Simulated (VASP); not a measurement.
Runs of VASP 6.6.1 on GaN. It takes space group F-43m (No. 216, cubic). The conventional cell has a = 4.498 Å, b = 4.498 Å, c = 4.498 Å, α = 90.00°, β = 90.00°, γ = 90.00°. Ga (site symmetry -43m) has 4 N at 1.95 Å within 2.6 Å. Within 2.6 Å of N (site symmetry -43m) lie 4 Ga at 1.95 Å. 

| task | level | potentials or basis | k mesh | cutoff (eV) | GW scheme | GW iterations | cutoff of the response function | frequency points | empty bands | gap on the mesh (eV) | pressure (GPa) |
| --- | --- | --- | --- | --- | --- | --- | --- | --- | --- | --- | --- |
| single point | PBE | VASP PAW PBE potentials, release 64 (Ga_d, N) | 4 × 4 × 4 | 600 | - | - | - | - | - | (a) | 6.1 |
| single point | PBE | VASP PAW PBE potentials, release 64 (Ga_d, N) | 10 × 10 × 10 | 600 | - | - | - | - | - | 1.76 | 6.1 |
| single point | r2SCAN | VASP PAW PBE potentials, release 64 (Ga_d, N) | 6 × 6 × 6 | 660 | - | - | - | - | - | (b) | 1.1 |
| single point | PBEsol | VASP PAW PBE potentials, release 64 (Ga_d, N) | 4 × 4 × 4 | 600 | - | - | - | - | - | 1.70 | -0.4 |
| single point | r2SCAN | VASP PAW PBE potentials, release 64 (Ga_d, N) | 4 × 4 × 4 | 660 | - | - | - | - | - | 2.14 | 1.1 |

Alike in all rows: no spin polarisation; cell a = 3.180 Å, angles 60.0°, 2 atoms; smearing gaussian 0.01 eV.

Problem. Estimate the missing entries.

Solution. (a) 1.74; (b) 2.16.

Caveats: some runs use coarse meshes; the PAW data sets were made with another functional, which shifts forces and pressure a little (some runs).

A k mesh can miss the band edges, and the runs leave out spin-orbit coupling on Ga.

Wall time of the runs with 2 atoms in the input: PBEsol single point, 5.1 s; PBE single point (2 runs), 4.6 to 14 s each; r2SCAN single point (2 runs), 20 to 30 s each. They ran on one MPI rank of Intel Xeon Platinum 8488C (Sapphire Rapids). Launch command: `mpirun -np 1 vasp_std > vasp.out`. This isn't a like-for-like benchmark. The hosts were shared, so the times are rough.
